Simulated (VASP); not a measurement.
# W18Se36F (a cell with a defect) in VASP: a series of runs

W18Se36F (a cell with a defect) is run at these levels: PBE; tasks: single point, relaxation of the atoms.

Program: VASP 6.6.1. These are calculated values, not measurements. Logs are shortened: lines on timing, memory, paths and dates and some standing lists are left out, and cuts for length are marked.

**1. The cell of the first run**

The cell holds a defect, 55 atoms: a = 9.750 Å, b = 9.750 Å, c = 12.826 Å, α = 90.00°, β = 90.00°, γ = 120.00°.

**2. Single point, PBE, collinear spin**

The input, INCAR:

```
SYSTEM = W18Se36F
PREC = Accurate
ENCUT = 520
EDIFF = 1E-6
ISMEAR = -1
SIGMA = 0.01
LREAL = Auto
LASPH = .True.
NELM = 150
ALGO = Normal
ISIF = 2
LWAVE = .False.
LCHARG = .False.
ISPIN = 2
MAGMOM = 0.02 0.02 0.02 0.04 0.03 0.04 0.04 0.02 0.02 0.02 0.04 0.03 0.04 0.03 0.03 0.04 0.03 0.03 0.01 0 0 0.01 0 0 0.01 0.01 0 0 0.01 0 0.01 0.01 0 0 0.01 0 0 0.01 0 0.01 0 0 0 0.01 0 0 0 0 0.01 0 0 0 0 0 0.03
LORBIT = 11
NUPDOWN = 1.0
LMAXMIX = 4
GGA = PE
NBANDS = 274
```

The input, KPOINTS:

```
regular mesh
0
Gamma
  1 1 1
  0 0 0
```

The input, POSCAR:

```
W18Se36F
1.0
    9.7497821400      0.0000000800      0.0000000000
   -4.8748911500      8.4435589800      0.0000000000
    0.0000000000      0.0000000000     12.8261208300
W Se F
18 36 1
Direct
    0.2227494476      0.1120979617      0.7477329302
    0.1121551616      0.2227256528      0.2523200305
    0.2226929169      0.4439935768      0.7478289921
    0.1099989070      0.5564080331      0.2557892207
    0.2208199906      0.7770917053      0.7479333114
    0.1101964849      0.8867932216      0.2557920651
    0.5563760037      0.1099115042      0.7442699404
    0.4440163848      0.2227090193      0.2523044159
    0.5545703257      0.4439981456      0.7477632706
    0.4439767638      0.5546029806      0.2522776395
    0.5566401411      0.7797656842      0.7442749772
    0.4459019922      0.8896587024      0.2521567258
    0.8868048489      0.1101667629      0.7443178493
    0.7771868132      0.2208508359      0.2521534951
    0.8896404051      0.4457690817      0.7479315387
    0.7798756268      0.5566425366      0.2558302562
    0.8895537243      0.7771578911      0.7479028167
    0.7771846882      0.8895525909      0.2521722989
    0.1061433817      0.2196880992      0.8759233944
    0.2227539063      0.1119797603      0.3837050904
    0.1119682841      0.2227262248      0.6163869175
    0.2197516675      0.1061073214      0.1241840454
    0.1114314284      0.5552479740      0.8789902607
    0.2226939663      0.4439810099      0.3837269484
    0.1110799284      0.5555262906      0.6174113053
    0.2197541026      0.4469216296      0.1241352100
    0.1114382250      0.8896254571      0.8789170650
    0.2248076613      0.7789429269      0.3850238243
    0.1110455038      0.8888490338      0.6173746410
    0.2211570307      0.7771498983      0.1236063766
    0.4469202484      0.2197536482      0.8758960447
    0.5556233703      0.1111543834      0.3826807932
    0.4439824681      0.2226576693      0.6163211046
    0.5553415550      0.1114899572      0.1211369066
    0.4469820883      0.5605798075      0.8759772495
    0.5547028912      0.4440633464      0.3836813187
    0.4439396089      0.5546359250      0.6163645148
    0.5606233882      0.4469920763      0.1241679248
    0.4455259346      0.8893462443      0.8765099479
    0.5556477671      0.7778351271      0.3826471525
    0.4419115420      0.8874785926      0.6150008664
    0.5553328485      0.7771729695      0.1211219539
    0.7770864688      0.2210628874      0.8765074032
    0.8889582084      0.1110878390      0.3826956362
    0.7789023275      0.2246824663      0.6150398316
    0.8896622463      0.1114320784      0.1211369163
    0.7771442048      0.5552316648      0.8789348093
    0.8875806231      0.4418744309      0.3850842079
    0.7778277499      0.5555345229      0.6174241481
    0.8894335005      0.4455185310      0.1235894600
    0.7772745744      0.8895057598      0.8765220219
    0.8877627996      0.7790961868      0.3850662842
    0.7790592445      0.8877595055      0.6149940544
    0.8895279511      0.7772316226      0.1235889707
    0.3333981954      0.3333376587      0.0001591706
```

Potentials or basis: VASP PAW PBE potentials, release 64 (W_sv, Se, F).

Command:

```
$ cat potpaw_PBE.64/W_sv/POTCAR potpaw_PBE.64/Se/POTCAR potpaw_PBE.64/F/POTCAR > POTCAR
$ mpirun -np 1 vasp_gam > vasp.out
```

OUTCAR:

```text
SYSTEM = W18Se36F
   PREC = Accurate
   ENCUT = 520
   EDIFF = 1E-6
   ISMEAR = -1
   LREAL = Auto
   LASPH = .True.
   NELM = 150
   ISIF = 2
   ISPIN = 2
   LORBIT = 11
   NUPDOWN = 1.0
   GGA = PE

 ion  position               nearest neighbor table
   1  0.223  0.112  0.748-  31 2.51  19 2.51  33 2.52  21 2.52  29 2.52  27 2.52   9 3.24   3 3.24
                             5 3.26  17 3.26   7 3.26  13 3.27
   2  0.112  0.223  0.252-  22 2.51  26 2.51  24 2.52  20 2.52  44 2.52  46 2.52  10 3.24   8 3.24
                            14 3.26  18 3.26   4 3.26   6 3.27
   3  0.223  0.444  0.748-  19 2.51  35 2.51  21 2.52  37 2.52  25 2.52  23 2.52   9 3.24   1 3.24
                            15 3.26   5 3.26  13 3.27  11 3.27
   4  0.110  0.556  0.256-  48 2.51  26 2.51  28 2.51  24 2.51  50 2.52  30 2.52  16 3.22   6 3.22
                            14 3.26  12 3.26   2 3.26  10 3.27
   5  0.221  0.777  0.748-  25 2.51  29 2.51  39 2.51  27 2.52  23 2.52  41 2.53  15 3.23  17 3.23
                             3 3.26   1 3.26   7 3.26  11 3.26
   6  0.110  0.887  0.256-  28 2.51  52 2.51  22 2.51  20 2.51  30 2.52  54 2.52  16 3.22   4 3.22
                            12 3.26  18 3.26   8 3.27   2 3.27
   7  0.556  0.110  0.744-  41 2.51  31 2.51  45 2.51  33 2.51  39 2.52  43 2.52  11 3.22  13 3.22
                             5 3.26  15 3.26   1 3.26   9 3.27
   8  0.444  0.223  0.252-  22 2.51  38 2.51  20 2.52  36 2.52  32 2.52  34 2.52   2 3.24  10 3.24
                            12 3.26  14 3.26   6 3.27  16 3.27
   9  0.555  0.444  0.748-  31 2.51  35 2.51  37 2.52  33 2.52  49 2.52  47 2.52   1 3.24   3 3.24
[... 53 lines left out ...]
  53  0.779  0.888  0.615-  11 2.51  13 2.51  17 2.53
  54  0.890  0.777  0.124-  18 2.51  16 2.52   6 2.52
  55  0.333  0.333  0.000-

  LATTYP: Found a hexagonal cell.
 ALAT       =     9.7497821400
 C/A-ratio  =     1.3155289673

  Lattice vectors:

 A1 = (   9.7497821400,   0.0000000800,   0.0000000000)
 A2 = (  -4.8748911500,   8.4435589800,   0.0000000000)
 A3 = (   0.0000000000,   0.0000000000,  12.8261208300)

Analysis of symmetry for initial positions (statically):
=====================================================================
 Subroutine PRICEL returns:
 Original cell was already a primitive cell.

 Routine SETGRP: Setting up the symmetry group for a
 hexagonal supercell.

 Subroutine GETGRP returns: Found  1 space group operations
 (whereof  1 operations were pure point group operations)
 out of a pool of 24 trial point group operations.

The static configuration has the point symmetry C_1 .

Analysis of symmetry for dynamics (positions and initial velocities):
=====================================================================
 Subroutine PRICEL returns:
 Original cell was already a primitive cell.

 Routine SETGRP: Setting up the symmetry group for a
 hexagonal supercell.

 Subroutine GETGRP returns: Found  1 space group operations
 (whereof  1 operations were pure point group operations)
 out of a pool of 24 trial point group operations.

The dynamic configuration has the point symmetry C_1 .

Analysis of structural, dynamic, and magnetic symmetry:
=====================================================================
 Subroutine PRICEL returns:
 Original cell was already a primitive cell.

 Routine SETGRP: Setting up the symmetry group for a
 hexagonal supercell.

 Subroutine GETGRP returns: Found  1 space group operations
 (whereof  1 operations were pure point group operations)
 out of a pool of 24 trial point group operations.

The overall configuration has the point symmetry C_1 .

 Subroutine INISYM returns: Found  1 space group operations
 (whereof  1 operations are pure point group operations),
 and found     1 'primitive' translations

----------------------------------------------------------------------------------------

                                     Primitive cell

  volume of cell :    1055.8830

  direct lattice vectors                    reciprocal lattice vectors
     9.749782140  0.000000080  0.000000000     0.102566394  0.059216736  0.000000000
    -4.874891150  8.443558980  0.000000000    -0.000000001  0.118433471  0.000000000
     0.000000000  0.000000000 12.826120830     0.000000000  0.000000000  0.077965896

  length of vectors
[... 163 lines left out ...]
   NELM   =    150;   NELMIN=  2; NELMDL= -5     # of ELM steps
   EDIFF  = 0.1E-05   stopping-criterion for ELM
   LREAL  =      T    real-space projection
   EDIFFG = 0.1E-04   stopping-criterion for IOM
   NSW    =      0    number of steps for IOM
   IBRION =     -1    ionic relax: 0-MD 1-quasi-New 2-CG
   NFREE  =      0    steps in history (QN), initial steepest desc. (CG)
   ISIF   =      2    stress and relaxation
   ISYM   =      2    0-nonsym 1-usesym 2-fastsym
   POTIM  = 0.5000    time-step for ionic-motion
   TEBEG  =    0.0;   TEEND  =   0.0 temperature during run
   PSTRESS=    0.0 pullay stress
   NELECT =     475.0000    total number of electrons
   NUPDOWN=       1.0000    fix difference up-down
   EMIN   =  10.00;   EMAX   =-10.00  energy-range for DOS
   EFERMI =   0.00;   METHOD = LEGACY
   ISMEAR =    -1;   SIGMA  =   0.01  broadening in eV -4-tet -1-fermi 0-gaus
   EFERMI_NEDOS =   21; number of points for ismear=-14 and -15
   IALGO  =     38    algorithm
   IMIX   =      4    mixing-type and parameters
     AMIX     =   0.40;   BMIX     =  1.00
     AMIX_MAG =   1.60;   BMIX_MAG =  1.00
  volume/ion in A,a.u.               =      19.20       129.55
  Fermi-wavevector in a.u.,A,eV,Ry     =   1.254394  2.370462 21.408840  1.573505
  Thomas-Fermi vector in A             =   2.388201
   LORBIT       =     11    0 simple, 1 ext, 2 COOP (PROOUT), +10 PAW based schemes
   GGA     = PE    functional components
   LHFCALC =     F    Hartree Fock is set to
   AEXX    =    0.0000 exact exchange contribution
   IVDW    =     0    specifies the selected vdW correction
   LEPSILON=     F    determine dielectric tensor
   LRPA    =     F    only Hartree local field effects (RPA)
 spin polarized calculation
  energy-cutoff  :      520.00
  volume of cell :     1055.88
 maximum number of plane-waves:     14202
 NGX is ok and might be reduce to    80

 number of electron     475.0000008 magnetization       0.9997152

 Free energy of the ion-electron system (eV)
  ---------------------------------------------------
  ext. energy  EPLUGINS =         0.00000000
  ---------------------------------------------------
  free energy    TOTEN  =      -388.08466016 eV

  energy without entropy =     -388.08463210  energy(sigma->0) =     -388.08464613

 E-fermi :   6.7294     XC(G=0): -10.9979

 val. band max:        6.7520285124   @ k =   0.0000   0.0000   0.0000
 cond. band min:       6.8182796835   @ k =   0.0000   0.0000   0.0000
 fundamental gap:      0.0662511710
 Fermi energy:         7.2071892224

 spin component 1

 k-point     1 :       0.0000    0.0000    0.0000
  band No.  band energies     occupation
      1     -67.4718      1.00000
      2     -67.4716      1.00000
      3     -67.4665      1.00000
      4     -67.4662      1.00000
      5     -67.4662      1.00000
      6     -67.4660      1.00000
[... 241 lines left out ...]
    248       8.3332      0.00000
    249       8.4889      0.00000
 Fermi energy:         6.7293523438

 spin component 2

 k-point     1 :       0.0000    0.0000    0.0000
  band No.  band energies     occupation
      1     -67.4561      1.00000
      2     -67.4559      1.00000
      3     -67.4507      1.00000
      4     -67.4505      1.00000
      5     -67.4504      1.00000
      6     -67.4502      1.00000
[... 241 lines left out ...]
    248       8.3674      0.00000
    249       8.4951      0.00000
 [bands above 249 left out]

------------------------ aborting loop because EDIFF is reached ----------------------------------------

  FORCE on cell =-STRESS in cart. coord.  units (eV):
  Direction    XX          YY          ZZ          XY          YZ          ZX
  --------------------------------------------------------------------------------------
  -------------------------------------------------------------------------------------
  Total       60.7668018     60.7272665     48.8700541     -0.0144372     -0.0182279     -0.0160816
  in kB       92.2064242     92.1464340     74.1545186     -0.0219067     -0.0276587     -0.0244019
  external PRESSURE =      86.1691256 kB  Pullay stress =       0.0000000 kB

 VOLUME and BASIS-vectors are now :
 -----------------------------------------------------------------------------
  energy-cutoff  :      520.00
  volume of cell :     1055.88
      direct lattice vectors                 reciprocal lattice vectors
     9.749782140  0.000000080  0.000000000     0.102566394  0.059216736  0.000000000
    -4.874891150  8.443558980  0.000000000    -0.000000001  0.118433471  0.000000000
     0.000000000  0.000000000 12.826120830     0.000000000  0.000000000  0.077965896

 POSITION                                       TOTAL-FORCE (eV/Angst)
 -----------------------------------------------------------------------------------
      1.62529      0.94651      9.59051        -0.002827     -0.015472     -0.004939
      0.00773      1.88060      3.23629        -0.012972     -0.004786      0.004586
      0.00679      3.74889      9.59175        -0.008859      0.003502     -0.009844
     -1.63996      4.69806      3.28078         0.005370      0.015386      0.004941
     -1.63529      6.56142      9.59308         0.006976      0.002564     -0.007030
     -3.24863      7.48769      3.28082        -0.007792      0.003445      0.004191
[... 47 lines left out ...]
      4.88378      6.56260      1.58517        -0.001371     -0.001588     -0.054957
      1.62557      2.81456      0.00204        -0.001167     -0.000183     -0.007623
 -----------------------------------------------------------------------------------
    total drift:                               -0.006708      0.001660     -0.000155

  FREE ENERGIE OF THE ION-ELECTRON SYSTEM (eV)
  ---------------------------------------------------
  free  energy   TOTEN  =      -388.0846601625 eV

  energy  without entropy=     -388.0846321001  energy(sigma->0) =     -388.08464613

 total charge

# of ion       s       p       d       tot
------------------------------------------
    1        2.306   6.288   3.439  12.034
    2        2.306   6.288   3.439  12.034
    3        2.306   6.288   3.439  12.034
    4        2.310   6.292   3.452  12.053
    5        2.306   6.287   3.441  12.034
    6        2.310   6.292   3.452  12.053
[... 47 lines left out ...]
   54        1.475   2.371   0.073   3.919
   55        1.755   4.316   0.000   6.070
--------------------------------------------------
tot         96.469 202.657  64.720 363.846

 magnetization (x)

# of ion       s       p       d       tot
------------------------------------------
    1        0.001   0.000   0.025   0.027
    2        0.001   0.000   0.025   0.027
    3        0.001   0.000   0.025   0.027
    4        0.002   0.001   0.047   0.050
    5        0.002   0.000   0.033   0.035
    6        0.002   0.001   0.047   0.050
[... 47 lines left out ...]
   54        0.001   0.002   0.000   0.002
   55        0.000   0.022   0.000   0.022
--------------------------------------------------
tot          0.063   0.132   0.643   0.839
```

Run time: 22 min. Hardware: 1 thread of Intel Xeon (Emerald Rapids), shared host; peak memory 1.6 GiB.

Results:

* Free energy: -388.0847 eV
* Pressure: 8.6 GPa
* Largest force: 0.061 eV/Å
* Net moment: 1.00 μB per cell
* Site moments: W +0.03, +0.05, +0.04 (each value once); Se +0.01, +0.00 (each value once); F +0.02 μB
* Valence electrons inside the program's atomic spheres: W 12.03, 12.05, 12.04 (each value once); Se 3.91, 3.92, 3.90 (each value once); F 6.07

Forces on the atoms (eV/Å):
```
W   -0.003 -0.015 -0.005
W   -0.013 -0.005  0.005
W   -0.009  0.004 -0.010
W    0.005  0.015  0.005
W    0.007  0.003 -0.007
W   -0.008  0.003  0.004
W    0.011  0.015  0.001
W    0.012 -0.005  0.004
W    0.016  0.002 -0.006
W    0.003  0.016  0.010
W   -0.006  0.008  0.006
W   -0.002 -0.011 -0.001
W    0.005 -0.008 -0.005
W   -0.002  0.004  0.007
W   -0.014 -0.006  0.002
W    0.006 -0.003 -0.007
W   -0.005 -0.006  0.001
W    0.002 -0.002 -0.004
Se  -0.001  0.001  0.043
Se  -0.003 -0.004  0.051
Se   0.001 -0.003 -0.048
Se   0.000 -0.002 -0.045
Se   0.003 -0.005  0.056
Se  -0.002  0.006  0.041
Se   0.006  0.002 -0.039
Se   0.005  0.007 -0.043
Se   0.004  0.000  0.054
Se   0.007 -0.004  0.054
Se   0.001  0.009 -0.042
Se   0.010 -0.002 -0.059
Se   0.005  0.007  0.046
Se   0.000  0.001  0.038
Se   0.009  0.002 -0.037
Se  -0.010  0.000 -0.060
Se   0.003  0.006  0.035
Se   0.000 -0.006  0.044
Se  -0.001  0.000 -0.039
Se   0.007  0.006 -0.039
Se   0.004 -0.002  0.057
Se  -0.003 -0.006  0.042
Se  -0.021  0.000 -0.049
Se  -0.004 -0.005 -0.048
Se  -0.005  0.004  0.056
Se   0.004  0.001  0.042
Se  -0.007  0.007 -0.050
Se  -0.001  0.002 -0.051
Se  -0.005 -0.001  0.046
Se   0.006 -0.011  0.048
Se  -0.007 -0.001 -0.035
Se  -0.008  0.004 -0.060
Se  -0.001 -0.005  0.050
Se   0.001 -0.008  0.055
Se   0.000 -0.006 -0.049
Se  -0.001 -0.002 -0.055
F   -0.001  0.000 -0.008
```

Stress tensor (GPa, compression positive):
```
9.22 0.00 0.00
0.00 9.21 0.00
0.00 0.00 7.42
```

Caveat: the k points lie up to 0.74 Å⁻¹ apart; spin-orbit coupling is left out, which moves the levels of the heavy elements; the total moment is fixed, so each spin has its own Fermi level and the state may be an excited one.

(Part 1 of 2 ends here.)
